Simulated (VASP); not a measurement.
# ScAl (Fm-3m) in VASP: further runs

The runs below take ScAl through single point, relaxation of cell and atoms, with PBE.

Program: VASP 6.6.1. These are calculated values, not measurements. Logs are shortened: lines on timing, memory, paths and dates and some standing lists are left out, and cuts for length are marked.

## 1. The cell of the first run

Symmetry: Fm-3m, No. 225, cubic system. The conventional cell has a = 4.796 Å, b = 4.796 Å, c = 4.796 Å, α = 90.00°, β = 90.00°, γ = 90.00°. Within 3.2 Å of Sc (site symmetry m-3m) lie 6 Al at 2.40 Å. Within 3.2 Å of Al (site symmetry m-3m) lie 6 Sc at 2.40 Å.

The cell was generated, and may not be a known phase.

## 2. Single point, PBE

File INCAR:

```
SYSTEM = ScAl
PREC = Accurate
ENCUT = 520
EDIFF = 1E-6
ISMEAR = 0
SIGMA = 0.1
LREAL = .FALSE.
LASPH = .TRUE.
NELM = 60
ALGO = Normal
ISIF = 2
LWAVE = .FALSE.
LCHARG = .FALSE.
GGA = PE
NBANDS = 14
```

File KPOINTS:

```
Automatic mesh
0
G
  6 6 6
  0 0 0
```

File POSCAR:

```
ScAl
1.0
    0.0000000000      2.3981439000      2.3981439000
    2.3981439000      0.0000000000      2.3981439000
    2.3981439000      2.3981439000      0.0000000000
Sc Al
1 1
Direct
    0.5000000000      0.5000000000      0.5000000000
    0.0000000000      0.0000000000      0.0000000000
```

Potentials or basis: VASP PAW PBE potentials, release 64 (Sc_sv, Al).

Started as:

```
> cat potpaw_PBE.64/Sc_sv/POTCAR potpaw_PBE.64/Al/POTCAR > POTCAR
> mpirun -np 1 vasp_std > vasp.out
```

OUTCAR:

```text
SYSTEM = ScAl
   PREC = Accurate
   ENCUT = 520
   EDIFF = 1E-6
   ISMEAR = 0
   LREAL = .FALSE.
   LASPH = .TRUE.
   NELM = 60
   ISIF = 2
   GGA = PE

 ion  position               nearest neighbor table
   1  0.500  0.500  0.500-   2 2.40   2 2.40   2 2.40   2 2.40   2 2.40   2 2.40
   2  0.000  0.000  0.000-   1 2.40   1 2.40   1 2.40   1 2.40   1 2.40   1 2.40

  LATTYP: Found a face centered cubic cell.
 ALAT       =     4.7962878000

  Lattice vectors:

 A1 = (   0.0000000000,   2.3981439000,   2.3981439000)
 A2 = (   2.3981439000,   0.0000000000,   2.3981439000)
 A3 = (   2.3981439000,   2.3981439000,   0.0000000000)

Analysis of symmetry for initial positions (statically):
=====================================================================
 Subroutine PRICEL returns:
 Original cell was already a primitive cell.

 Routine SETGRP: Setting up the symmetry group for a
 face centered cubic supercell.

 Subroutine GETGRP returns: Found 48 space group operations
 (whereof 48 operations were pure point group operations)
 out of a pool of 48 trial point group operations.

The static configuration has the point symmetry O_h .

Analysis of symmetry for dynamics (positions and initial velocities):
=====================================================================
 Subroutine PRICEL returns:
 Original cell was already a primitive cell.

 Routine SETGRP: Setting up the symmetry group for a
 face centered cubic supercell.

 Subroutine GETGRP returns: Found 48 space group operations
 (whereof 48 operations were pure point group operations)
 out of a pool of 48 trial point group operations.

The dynamic configuration has the point symmetry O_h .

 Subroutine INISYM returns: Found 48 space group operations
 (whereof 48 operations are pure point group operations),
 and found     1 'primitive' translations

----------------------------------------------------------------------------------------

                                     Primitive cell

  volume of cell :      27.5839

  direct lattice vectors                    reciprocal lattice vectors
     0.000000000  2.398143900  2.398143900    -0.208494578  0.208494578  0.208494578
     2.398143900  0.000000000  2.398143900     0.208494578 -0.208494578  0.208494578
     2.398143900  2.398143900  0.000000000     0.208494578  0.208494578 -0.208494578

  length of vectors
     3.391487628  3.391487628  3.391487628     0.361123202  0.361123202  0.361123202

  position of ions in fractional coordinates (direct lattice)
     0.500000000  0.500000000  0.500000000
     0.000000000  0.000000000  0.000000000

  ion indices of the primitive-cell ions
   primitive index   ion index
                 1           1
                 2           2

----------------------------------------------------------------------------------------

 KPOINTS: Automatic mesh

Automatic generation of k-mesh.
 Grid dimensions read from file:
 generate k-points for:    6    6    6

 Generating k-lattice:

  Cartesian coordinates                     Fractional coordinates (reciprocal lattice)
    -0.034749096  0.034749096  0.034749096     0.166666667  0.000000000  0.000000000
     0.034749096 -0.034749096  0.034749096     0.000000000  0.166666667  0.000000000
     0.034749096  0.034749096 -0.034749096     0.000000000  0.000000000  0.166666667

  Length of vectors
     0.060187200  0.060187200  0.060187200

  Shift w.r.t. Gamma in fractional coordinates (k-lattice)
     0.000000000  0.000000000  0.000000000

 Subroutine IBZKPT returns following result:
 ===========================================

 Found     16 irreducible k-points:

 Following reciprocal coordinates:
            Coordinates               Weight
  0.000000  0.000000  0.000000      1.000000
  0.166667  0.000000  0.000000      8.000000
  0.333333  0.000000  0.000000      8.000000
  0.500000  0.000000  0.000000      4.000000
  0.166667  0.166667  0.000000      6.000000
  0.333333  0.166667  0.000000     24.000000
[... 8 lines left out ...]
 -0.333333  0.333333  0.166667     24.000000
 -0.333333  0.500000  0.166667     12.000000
   k-points           NKPTS =     16   k-points in BZ     NKDIM =     16   number of bands    NBANDS=     14
   number of dos      NEDOS =    301   number of ions     NIONS =      2
   total plane-waves  NPLWV =  21952
   dimension x,y,z NGX =    28 NGY =   28 NGZ =   28
   dimension x,y,z NGXF=    56 NGYF=   56 NGZF=   56
   ions per type =               1   1
   NGX,Y,Z   is equivalent  to a cutoff of  13.73, 13.73, 13.73 a.u.
   NGXF,Y,Z  is equivalent  to a cutoff of  27.45, 27.45, 27.45 a.u.
 SYSTEM =  ScAl
   PREC   = accura    normal or accurate (medium, high low for compatibility)
   ISTART =      0    job   : 0-new  1-cont  2-samecut
   ICHARG =      2    charge: 1-file 2-atom 10-const
   ISPIN  =      1    spin polarized calculation?
   LNONCOLLINEAR =      F non collinear calculations
   LSORBIT =      F    spin-orbit coupling
   LASPH  =      T    aspherical Exc in radial PAW
   ENCUT  =  520.0 eV  38.22 Ry    6.18 a.u.   6.31  6.31  6.31*2*pi/ulx,y,z
   NELM   =     60;   NELMIN=  2; NELMDL= -5     # of ELM steps
   EDIFF  = 0.1E-05   stopping-criterion for ELM
   LREAL  =      F    real-space projection
   EDIFFG = 0.1E-04   stopping-criterion for IOM
   NSW    =      0    number of steps for IOM
   IBRION =     -1    ionic relax: 0-MD 1-quasi-New 2-CG
   NFREE  =      0    steps in history (QN), initial steepest desc. (CG)
   ISIF   =      2    stress and relaxation
   ISYM   =      2    0-nonsym 1-usesym 2-fastsym
   POTIM  = 0.5000    time-step for ionic-motion
   TEBEG  =    0.0;   TEEND  =   0.0 temperature during run
   PSTRESS=    0.0 pullay stress
   NELECT =      14.0000    total number of electrons
   NUPDOWN=      -1.0000    fix difference up-down
   EMIN   =  10.00;   EMAX   =-10.00  energy-range for DOS
   EFERMI =   0.00;   METHOD = LEGACY
   ISMEAR =     0;   SIGMA  =   0.10  broadening in eV -4-tet -1-fermi 0-gaus
   EFERMI_NEDOS =   21; number of points for ismear=-14 and -15
   IALGO  =     38    algorithm
   IMIX   =      4    mixing-type and parameters
     AMIX     =   0.40;   BMIX     =  1.00
     AMIX_MAG =   1.60;   BMIX_MAG =  1.00
  volume/ion in A,a.u.               =      13.79        93.07
  Fermi-wavevector in a.u.,A,eV,Ry     =   1.305867  2.467731 23.201859  1.705289
  Thomas-Fermi vector in A             =   2.436707
   LORBIT       =      0    0 simple, 1 ext, 2 COOP (PROOUT), +10 PAW based schemes
   GGA     = PE    functional components
   LHFCALC =     F    Hartree Fock is set to
   AEXX    =    0.0000 exact exchange contribution
   IVDW    =     0    specifies the selected vdW correction
   LEPSILON=     F    determine dielectric tensor
   LRPA    =     F    only Hartree local field effects (RPA)
 non-spin polarized calculation
 Gauss-broadening in eV      SIGMA  =   0.10
  energy-cutoff  :      520.00
  volume of cell :       27.58
 maximum number of plane-waves:       754
 NGX is ok and might be reduce to    28
   NGX = 13   NGY = 13   NGZ = 13

 number of electron      14.0000000 magnetization

 Free energy of the ion-electron system (eV)
  ---------------------------------------------------
  ext. energy  EPLUGINS =         0.00000000
  ---------------------------------------------------
  free energy    TOTEN  =        -7.23060418 eV

  energy without entropy =       -7.21406358  energy(sigma->0) =       -7.22233388

 E-fermi :   8.3576     XC(G=0): -11.6629

 val. band max:        8.3484922326   @ k =  -0.3333   0.1667   0.0000
 cond. band min:       8.3627950114   @ k =   0.3333   0.0000   0.0000
 fundamental gap:      0.0143027788
 Fermi energy:         8.3576166290

 k-point     1 :       0.0000    0.0000    0.0000
  band No.  band energies     occupation
      1     -39.5669      2.00000
      2     -18.2414      2.00000
      3     -18.2414      2.00000
      4     -18.2414      2.00000
      5      -0.5248      2.00000
      6       9.2155      0.00000
      7       9.2155      0.00000
      8       9.2155      0.00000
      9      10.1903      0.00000
     10      10.1903      0.00000
     11      15.7446      0.00000
     12      15.7446      0.00000
     13      15.7446      0.00000
     14      18.2463      0.00000

 k-point     2 :       0.1667    0.0000    0.0000
  band No.  band energies     occupation
      1     -39.5537      2.00000
      2     -18.3519      2.00000
      3     -18.2559      2.00000
      4     -18.2559      2.00000
      5       0.1237      2.00000
      6       8.2855      1.69214
      7       9.1704      0.00000
      8       9.1704      0.00000
      9      10.0935      0.00000
     10      10.0935      0.00000
     11      15.0103      0.00000
     12      16.9426      0.00000
     13      16.9426      0.00000
     14      18.8434      0.00000

 k-point     3 :       0.3333    0.0000    0.0000
  band No.  band energies     occupation
      1     -39.5272      2.00000
      2     -18.5654      2.00000
      3     -18.2847      2.00000
      4     -18.2847      2.00000
      5       1.8457      2.00000
      6       6.3738      2.00000
      7       8.3628      0.94162
      8       8.3628      0.94162
      9      11.3347      0.00000
     10      11.3347      0.00000
     11      14.0623      0.00000
     12      17.1819      0.00000
     13      18.4419      0.00000
     14      18.4419      0.00000

 k-point     4 :       0.5000    0.0000    0.0000
  band No.  band energies     occupation
      1     -39.5140      2.00000
      2     -18.6687      2.00000
      3     -18.2991      2.00000
      4     -18.2991      2.00000
      5       3.9046      2.00000
      6       4.3336      2.00000
      7       8.0058      2.00000
      8       8.0058      2.00000
      9      12.3923      0.00000
     10      12.3923      0.00000
     11      13.8821      0.00000
     12      15.8446      0.00000
     13      17.4282      0.00000
     14      17.4282      0.00000

 k-point     5 :       0.1667    0.1667    0.0000
  band No.  band energies     occupation
      1     -39.5495      2.00000
      2     -18.3504      2.00000
      3     -18.2780      2.00000
      4     -18.2780      2.00000
      5       0.3219      2.00000
      6       8.3370      1.22972
      7       8.7165      0.00000
      8       9.4671      0.00000
      9       9.4671      0.00000
     10      10.4726      0.00000
     11      16.0107      0.00000
[... 140 lines left out ...]
 k-point    14 :       0.5000    0.3333    0.1667
  band No.  band energies     occupation
      1     -39.5109      2.00000
      2     -18.5543      2.00000
      3     -18.4042      2.00000
      4     -18.3337      2.00000
      5       2.9872      2.00000
      6       6.4543      2.00000
      7       6.7341      2.00000
      8       8.8322      0.00000
      9      11.0838      0.00000
     10      12.5611      0.00000
     11      13.6916      0.00000
     12      14.7918      0.00000
     13      17.1167      0.00000
     14      20.0456      0.00000

 k-point    15 :      -0.3333    0.3333    0.1667
  band No.  band energies     occupation
      1     -39.5024      2.00000
      2     -18.5633      2.00000
      3     -18.4537      2.00000
      4     -18.3577      2.00000
      5       4.2347      2.00000
      6       5.4328      2.00000
      7       6.6941      2.00000
      8       8.5054      0.03659
      9      11.8963      0.00000
     10      12.5942      0.00000
     11      13.0443      0.00000
     12      14.8368      0.00000
     13      15.8025      0.00000
     14      19.5052      0.00000

 k-point    16 :      -0.3333    0.5000    0.1667
  band No.  band energies     occupation
      1     -39.4988      2.00000
      2     -18.5621      2.00000
      3     -18.4455      2.00000
      4     -18.3975      2.00000
      5       3.9387      2.00000
      6       6.3246      2.00000
      7       6.4038      2.00000
      8       8.6851      0.00000
      9      12.3353      0.00000
     10      12.8465      0.00000
     11      13.0397      0.00000
     12      13.0726      0.00000
     13      15.0200      0.00000
     14      20.6353      0.00000

------------------------ aborting loop because EDIFF is reached ----------------------------------------

  FORCE on cell =-STRESS in cart. coord.  units (eV):
  Direction    XX          YY          ZZ          XY          YZ          ZX
  --------------------------------------------------------------------------------------
  -------------------------------------------------------------------------------------
  Total       11.2942793     11.2942793     11.2942793     -0.0000000      0.0000000      0.0000000
  in kB      656.0144287    656.0144287    656.0144287     -0.0000000      0.0000000      0.0000000
  external PRESSURE =     656.0144287 kB  Pullay stress =       0.0000000 kB

 VOLUME and BASIS-vectors are now :
 -----------------------------------------------------------------------------
  energy-cutoff  :      520.00
  volume of cell :       27.58
      direct lattice vectors                 reciprocal lattice vectors
     0.000000000  2.398143900  2.398143900    -0.208494578  0.208494578  0.208494578
     2.398143900  0.000000000  2.398143900     0.208494578 -0.208494578  0.208494578
     2.398143900  2.398143900  0.000000000     0.208494578  0.208494578 -0.208494578

 POSITION                                       TOTAL-FORCE (eV/Angst)
 -----------------------------------------------------------------------------------
      2.39814      2.39814      2.39814         0.000000      0.000000      0.000000
      0.00000      0.00000      0.00000        -0.000000     -0.000000     -0.000000
 -----------------------------------------------------------------------------------
    total drift:                                0.000000      0.000000      0.000000

  FREE ENERGIE OF THE ION-ELECTRON SYSTEM (eV)
  ---------------------------------------------------
  free  energy   TOTEN  =        -7.2306041769 eV

  energy  without entropy=       -7.2140635818  energy(sigma->0) =       -7.22233388
```

Wall time 6.5 s (1 thread of Oxide Virtual Turin-like, shared host); peak memory 0.12 GiB.

Results:

| Property | Result |
| --- | --- |
| Free energy | -7.2306 eV |
| Pressure | 65.6 GPa |
| Band gap on the k mesh | zero (bands 7 and 8 overlap by 1.21 eV) |

Caveat: the k points lie up to 0.38 Å⁻¹ apart, too coarse for converged energies and pressures of a metal.

## 3. Single point, PBE

This run uses another cell than the first one, of 22.59 Å³/atom.

File INCAR:

```
SYSTEM = ScAl
ALGO     = Normal         ! electronic algorithm
EDIFF    = 1E-7           ! SCF threshold, eV
ENCUT    = 520            ! plane-wave cutoff, eV
GGA      = PE             ! functional
ISIF     = 2              ! what is computed and relaxed
ISMEAR   = 0              ! smearing method
LASPH    = .TRUE.         ! aspherical terms in the spheres
LCHARG   = .TRUE.         ! write CHGCAR
LELF     = .TRUE.         ! ELF
LREAL    = .FALSE.        ! projectors in reciprocal space
LVHAR    = .TRUE.       
LWAVE    = .FALSE.        ! write WAVECAR
NBANDS   = 14             ! bands
NELM     = 80             ! most SCF steps
PREC     = Accurate       ! precision mode
SIGMA    = 0.1            ! smearing width, eV
```

File KPOINTS:

```
k-points
0
G
  6 6 6
  0 0 0
```

File POSCAR:

```
ScAl
1.0
    0.0000000000      2.8269949858      2.8269949858
    2.8269949858      0.0000000000      2.8269949858
    2.8269949858      2.8269949858      0.0000000000
Sc Al
1 1
Direct
    0.5000000000      0.5000000000      0.5000000000
    0.0000000000      0.0000000000      0.0000000000
```

Potentials or basis: VASP PAW PBE potentials, release 64 (Sc_sv, Al).

Started as:

```
> cat potpaw_PBE.64/Sc_sv/POTCAR potpaw_PBE.64/Al/POTCAR > POTCAR
> mpirun -np 1 vasp_std > vasp.out
```

Run time: 9.3 s. Hardware: 1 thread of Oxide Virtual Turin-like, shared host; peak memory 0.13 GiB.

It converged, with:

```yaml
Free_energy: -9.7443 eV
Pressure: 0.2 GPa
Band_gap_on_the_k_mesh: zero (bands 7 and 8 overlap by 1.26 eV)
```

Levels at points of the mesh, in eV from the Fermi level:
| k point | band 4 | band 5 | band 6 | band 7 | band 8 | band 9 | band 10 | band 11 |
| --- | --- | --- | --- | --- | --- | --- | --- | --- |
| (0.00, 0.00, 0.00) | -28.01 | -7.24 | 1.08 | 1.08 | 1.08 | 1.46 | 1.46 | 4.41 |
| (0.50, 0.00, 0.00) | -28.02 | -4.36 | -3.25 | -0.10 | -0.10 | 2.57 | 2.57 | 3.09 |
| (0.50, 0.50, 0.00) | -28.03 | -4.37 | -1.96 | -0.38 | 1.54 | 1.54 | 2.08 | 2.90 |

(Continued in part 2 of 2.)

The gap in the log of VASP goes by the Fermi energy; the results here count the filled bands.